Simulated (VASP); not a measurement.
# Ga (C2/c) in VASP: single point with r2SCAN

Aim: the single point of Ga with r2SCAN.

Everything below comes from runs of VASP 6.6.1. Logs are shortened: lines on timing, memory, paths and dates and some standing lists are left out, and cuts for length are marked.

## 1. The cell of the first run

Symmetry: C2/c, No. 15, monoclinic system. The conventional cell has a = 2.766 Å, b = 8.053 Å, c = 3.332 Å, α = 90.00°, β = 92.02°, γ = 90.00°. Ga (site symmetry 2) has 10 Ga at 2.69 to 3.33 Å within 3.5 Å.

## 2. Single point, r2SCAN

The input, POSCAR:

```
Ga
1.0
    1.3830000000     -4.0265000000      0.0000000000
    1.3830000000      4.0265000000      0.0000000000
   -0.1174474948      0.0000000000      3.3299294416
Ga
2
Direct
    0.8690000000      0.1310000000      0.2500000000
    0.1310000000      0.8690000000      0.7500000000
```

The input, INCAR.step1:

```
SYSTEM = Ga
  PREC = Accurate
  ENCUT = 550
  ISMEAR = 0
  SIGMA = 0.1
  LREAL = .FALSE.
  LASPH = .TRUE.
  NELM = 120
  NBANDS = 20
  GGA = PE
  ALGO = Normal
  EDIFF = 1E-5
  LWAVE = .TRUE.
  LCHARG = .FALSE.
  GGA_COMPAT = .FALSE.
```

The input, INCAR.step2:

```
SYSTEM = Ga
  PREC = Accurate
  ENCUT = 550
  EDIFF = 1E-6
  ISMEAR = 0
  SIGMA = 0.1
  LREAL = .FALSE.
  LASPH = .TRUE.
  NELM = 120
  ALGO = Normal
  ISIF = 2
  LWAVE = .FALSE.
  LCHARG = .FALSE.
  METAGGA = R2SCAN
  LMIXTAU = .TRUE.
  NBANDS = 20
  ISTART = 1
  GGA_COMPAT = .FALSE.
```

The input, KPOINTS:

```
regular mesh
0
G
  8 8 6
  0 0 0
```

Potentials or basis: VASP PAW PBE potentials, release 64 (Ga_d).

The run is started by

```console
$ cat potpaw_PBE.64/Ga_d/POTCAR > POTCAR
$ cp INCAR.step1 INCAR
$ mpirun -np 1 vasp_std > vasp.out
$ cp INCAR.step2 INCAR
$ mpirun -np 1 vasp_std > vasp.out
```

OUTCAR:

```text
SYSTEM = Ga
   PREC = Accurate
   ENCUT = 550
   EDIFF = 1E-6
   ISMEAR = 0
   LREAL = .FALSE.
   LASPH = .TRUE.
   NELM = 120
   ISIF = 2
   METAGGA = R2SCAN
   ISTART = 1

 ion  position               nearest neighbor table
   1  0.869  0.131  0.250-   2 2.69   2 2.69   2 2.86   2 2.86   2 2.92   2 2.92
   2  0.131  0.869  0.750-   1 2.69   1 2.69   1 2.86   1 2.86   1 2.92   1 2.92

  LATTYP: Found a base centered monoclinic cell.
 ALAT       =     2.7660000000
 B/A-ratio  =     2.9114244396
 C/A-ratio  =     1.2046276211
 COS(beta)  =    -0.0352483478

  Lattice vectors:

 A1 = (   1.3830000000,  -4.0265000000,   0.0000000000)
 A2 = (   1.3830000000,   4.0265000000,   0.0000000000)
 A3 = (  -0.1174474948,   0.0000000000,   3.3299294416)

Analysis of symmetry for initial positions (statically):
=====================================================================
 Subroutine PRICEL returns:
 Original cell was already a primitive cell.

 Routine SETGRP: Setting up the symmetry group for a
 base centered monoclinic supercell.

 Subroutine GETGRP returns: Found  4 space group operations
 (whereof  2 operations were pure point group operations)
 out of a pool of  4 trial point group operations.

The static configuration has the point symmetry S_2 .
 The point group associated with its full space group is C_2h.

Analysis of symmetry for dynamics (positions and initial velocities):
=====================================================================
 Subroutine PRICEL returns:
 Original cell was already a primitive cell.

 Routine SETGRP: Setting up the symmetry group for a
 base centered monoclinic supercell.

 Subroutine GETGRP returns: Found  4 space group operations
 (whereof  2 operations were pure point group operations)
 out of a pool of  4 trial point group operations.

The dynamic configuration has the point symmetry S_2 .
 The point group associated with its full space group is C_2h.

 Subroutine INISYM returns: Found  4 space group operations
 (whereof  2 operations are pure point group operations),
 and found     1 'primitive' translations

----------------------------------------------------------------------------------------

                                     Primitive cell

  volume of cell :      37.0864

  direct lattice vectors                    reciprocal lattice vectors
     1.383000000 -4.026500000  0.000000000     0.361532899 -0.124177325  0.012751361
     1.383000000  4.026500000  0.000000000     0.361532899  0.124177325  0.012751361
    -0.117447495  0.000000000  3.329929442     0.000000000  0.000000000  0.300306663

  length of vectors
     4.257392541  4.257392541  3.332000000     0.382476983  0.382476983  0.300306663

  position of ions in fractional coordinates (direct lattice)
     0.869000000  0.131000000  0.250000000
     0.131000000  0.869000000  0.750000000

  ion indices of the primitive-cell ions
   primitive index   ion index
                 1           1
                 2           2

----------------------------------------------------------------------------------------

 KPOINTS: regular mesh

Automatic generation of k-mesh.
 Grid dimensions read from file:
 generate k-points for:    8    8    6

 Generating k-lattice:

  Cartesian coordinates                     Fractional coordinates (reciprocal lattice)
     0.045191612 -0.015522166  0.001593920     0.125000000  0.000000000 -0.000000000
     0.045191612  0.015522166  0.001593920     0.000000000  0.125000000 -0.000000000
     0.000000000  0.000000000  0.050051111     0.000000000  0.000000000  0.166666667

  Length of vectors
     0.047809623  0.047809623  0.050051111

  Shift w.r.t. Gamma in fractional coordinates (k-lattice)
     0.000000000  0.000000000  0.000000000

 Subroutine IBZKPT returns following result:
 ===========================================

 Found    114 irreducible k-points:

 Following reciprocal coordinates:
            Coordinates               Weight
  0.000000  0.000000  0.000000      1.000000
  0.125000 -0.000000  0.000000      4.000000
  0.250000 -0.000000  0.000000      4.000000
  0.375000 -0.000000  0.000000      4.000000
  0.500000 -0.000000  0.000000      2.000000
  0.125000  0.125000  0.000000      2.000000
[... 16 lines left out ...]
  0.125000 -0.000000  0.166667      4.000000
  0.250000 -0.000000  0.166667      4.000000
 [... further k-points ...]
   k-points           NKPTS =    114   k-points in BZ     NKDIM =    114   number of bands    NBANDS=     20
   number of dos      NEDOS =    301   number of ions     NIONS =      2
   total plane-waves  NPLWV =  36288
   dimension x,y,z NGX =    36 NGY =   36 NGZ =   28
   dimension x,y,z NGXF=    72 NGYF=   72 NGZF=   56
   ions per type =               2
   NGX,Y,Z   is equivalent  to a cutoff of  14.06, 14.06, 13.97 a.u.
   NGXF,Y,Z  is equivalent  to a cutoff of  28.12, 28.12, 27.94 a.u.
 SYSTEM =  Ga
   PREC   = accura    normal or accurate (medium, high low for compatibility)
   ISTART =      1    job   : 0-new  1-cont  2-samecut
   ICHARG =      0    charge: 1-file 2-atom 10-const
   ISPIN  =      1    spin polarized calculation?
   LNONCOLLINEAR =      F non collinear calculations
   LSORBIT =      F    spin-orbit coupling
   LASPH  =      T    aspherical Exc in radial PAW
   ENCUT  =  550.0 eV  40.42 Ry    6.36 a.u.   8.14  8.14  6.37*2*pi/ulx,y,z
   NELM   =    120;   NELMIN=  2; NELMDL=  0     # of ELM steps
   EDIFF  = 0.1E-05   stopping-criterion for ELM
   LREAL  =      F    real-space projection
   EDIFFG = 0.1E-04   stopping-criterion for IOM
   NSW    =      0    number of steps for IOM
   IBRION =     -1    ionic relax: 0-MD 1-quasi-New 2-CG
   NFREE  =      0    steps in history (QN), initial steepest desc. (CG)
   ISIF   =      2    stress and relaxation
   ISYM   =      2    0-nonsym 1-usesym 2-fastsym
   POTIM  = 0.5000    time-step for ionic-motion
   TEBEG  =    0.0;   TEEND  =   0.0 temperature during run
   PSTRESS=    0.0 pullay stress
   NELECT =      26.0000    total number of electrons
   NUPDOWN=      -1.0000    fix difference up-down
   EMIN   =  10.00;   EMAX   =-10.00  energy-range for DOS
   EFERMI =   0.00;   METHOD = LEGACY
   ISMEAR =     0;   SIGMA  =   0.10  broadening in eV -4-tet -1-fermi 0-gaus
   EFERMI_NEDOS =   21; number of points for ismear=-14 and -15
   IALGO  =     38    algorithm
   IMIX   =      4    mixing-type and parameters
     AMIX     =   0.40;   BMIX     =  1.00
     AMIX_MAG =   1.60;   BMIX_MAG =  1.00
  volume/ion in A,a.u.               =      18.54       125.14
  Fermi-wavevector in a.u.,A,eV,Ry     =   1.454323  2.748273 28.777089  2.115056
  Thomas-Fermi vector in A             =   2.571487
   LORBIT       =      0    0 simple, 1 ext, 2 COOP (PROOUT), +10 PAW based schemes
   METAGGA = R2SCAN    functional components
   LHFCALC =     F    Hartree Fock is set to
   AEXX    =    0.0000 exact exchange contribution
   IVDW    =     0    specifies the selected vdW correction
   LEPSILON=     F    determine dielectric tensor
   LRPA    =     F    only Hartree local field effects (RPA)
 non-spin polarized calculation
 Gauss-broadening in eV      SIGMA  =   0.10
  energy-cutoff  :      550.00
  volume of cell :       37.09
 maximum number of plane-waves:      1100
 NGX is ok and might be reduce to    36

 number of electron      26.0000011 magnetization

 Free energy of the ion-electron system (eV)
  ---------------------------------------------------
  ext. energy  EPLUGINS =         0.00000000
  ---------------------------------------------------
  free energy    TOTEN  =       -22.72360889 eV

  energy without entropy =      -22.71958664  energy(sigma->0) =      -22.72159776

 E-fermi :   5.5277     XC(G=0): -12.1451

 val. band max:        5.5041520657   @ k =   0.5000   0.1250   0.3333
 cond. band min:       5.5457953895   @ k =  -0.2500   0.3750   0.3333
 fundamental gap:      0.0416433237
 Fermi energy:         5.5277440766

 k-point     1 :       0.0000    0.0000    0.0000
  band No.  band energies     occupation
      1     -10.1437      2.00000
      2     -10.1377      2.00000
      3     -10.0976      2.00000
      4     -10.0700      2.00000
      5      -9.7862      2.00000
      6      -9.7803      2.00000
[... 12 lines left out ...]
     19      16.8727      0.00000
     20      19.2766      0.00000

 k-point     2 :       0.1250   -0.0000    0.0000
  band No.  band energies     occupation
      1     -10.1310      2.00000
      2     -10.1110      2.00000
      3     -10.0626      2.00000
      4     -10.0111      2.00000
      5      -9.8157      2.00000
      6      -9.8104      2.00000
[... 12 lines left out ...]
     19      17.3158      0.00000
     20      20.3415      0.00000

 k-point     3 :       0.2500   -0.0000    0.0000
  band No.  band energies     occupation
      1     -10.1018      2.00000
      2     -10.0628      2.00000
      3      -9.9863      2.00000
      4      -9.9227      2.00000
      5      -9.8886      2.00000
      6      -9.8279      2.00000
[... 12 lines left out ...]
     19      17.6348      0.00000
     20      21.1967      0.00000

 k-point     4 :       0.3750   -0.0000    0.0000
  band No.  band energies     occupation
      1     -10.0769      2.00000
      2     -10.0413      2.00000
      3      -9.9741      2.00000
      4      -9.9632      2.00000
      5      -9.9442      2.00000
      6      -9.8357      2.00000
[... 12 lines left out ...]
     19      17.4100      0.00000
     20      18.7444      0.00000

 k-point     5 :       0.5000   -0.0000    0.0000
  band No.  band energies     occupation
      1     -10.0670      2.00000
      2     -10.0589      2.00000
      3     -10.0017      2.00000
      4      -9.9570      2.00000
      5      -9.9543      2.00000
      6      -9.8379      2.00000
[... 12 lines left out ...]
     19      16.9553      0.00000
     20      17.7987      0.00000
[... 353 lines left out ...]
      6      -9.8718      2.00000
[... 12 lines left out ...]
     19      17.1883      0.00000
     20      17.5172      0.00000

 k-point    22 :       0.0000    0.0000    0.1667
  band No.  band energies     occupation
      1     -10.1604      2.00000
      2     -10.0976      2.00000
      3     -10.0930      2.00000
      4     -10.0291      2.00000
      5      -9.8284      2.00000
      6      -9.8244      2.00000
[... 12 lines left out ...]
     19      16.8054      0.00000
     20      19.4861      0.00000

 k-point    23 :       0.1250   -0.0000    0.1667
  band No.  band energies     occupation
      1     -10.1351      2.00000
      2     -10.0707      2.00000
      3     -10.0538      2.00000
      4      -9.9908      2.00000
      5      -9.8693      2.00000
      6      -9.8333      2.00000
[... 12 lines left out ...]
     19      15.4390      0.00000
     20      22.7564      0.00000

 k-point    24 :       0.2500   -0.0000    0.1667
  band No.  band energies     occupation
      1     -10.1021      2.00000
      2     -10.0226      2.00000
      3      -9.9849      2.00000
      4      -9.9480      2.00000
      5      -9.8978      2.00000
      6      -9.8364      2.00000
[... 12 lines left out ...]
     19      17.1075      0.00000
     20      18.8230      0.00000

 [... further k-points ...]
[... 5 lines left out ...]
  --------------------------------------------------------------------------------------
  -------------------------------------------------------------------------------------
  Total       -0.8130614     -0.1705836      0.2039582      0.0000000      0.0000000     -0.0537057
  in kB      -35.1252174     -7.3694117      8.8112366      0.0000000      0.0000000     -2.3201505
  external PRESSURE =     -11.2277975 kB  Pullay stress =       0.0000000 kB

 VOLUME and BASIS-vectors are now :
 -----------------------------------------------------------------------------
  energy-cutoff  :      550.00
  volume of cell :       37.09
      direct lattice vectors                 reciprocal lattice vectors
     1.383000000 -4.026500000  0.000000000     0.361532899 -0.124177325  0.012751361
     1.383000000  4.026500000  0.000000000     0.361532899  0.124177325  0.012751361
    -0.117447495  0.000000000  3.329929442     0.000000000  0.000000000  0.300306663

 POSITION                                       TOTAL-FORCE (eV/Angst)
 -----------------------------------------------------------------------------------
      1.35364     -2.97156      0.83248        -0.000000      0.223794     -0.000000
      1.29491      2.97156      2.49745         0.000000     -0.223794      0.000000
 -----------------------------------------------------------------------------------
    total drift:                                0.000000     -0.000000     -0.000000

  FREE ENERGIE OF THE ION-ELECTRON SYSTEM (eV)
  ---------------------------------------------------
  free  energy   TOTEN  =       -22.7236088881 eV

  energy  without entropy=      -22.7195866416  energy(sigma->0) =      -22.72159776
```

It took 6.4 min on 1 thread of Intel Xeon 8481C, shared host; peak memory 0.24 GiB.

Results:

| Property | Result |
| --- | --- |
| Free energy | -22.7236 eV |
| Pressure | -1.1 GPa |
| Largest force | 0.224 eV/Å |
| Band gap on the k mesh | zero (bands 13 and 14 overlap by 8.75 eV) |

Forces on the atoms (eV/Å):
```
Ga   0.000  0.224  0.000
Ga   0.000 -0.224  0.000
```

Stress tensor (GPa, compression positive):
```
-3.51  0.00 -0.23
 0.00 -0.74  0.00
-0.23  0.00  0.88
```

Caveat: the PAW data sets were made with another functional, which shifts forces and pressure a little.

The gap in the log of VASP goes by the Fermi energy; the results here count the filled bands.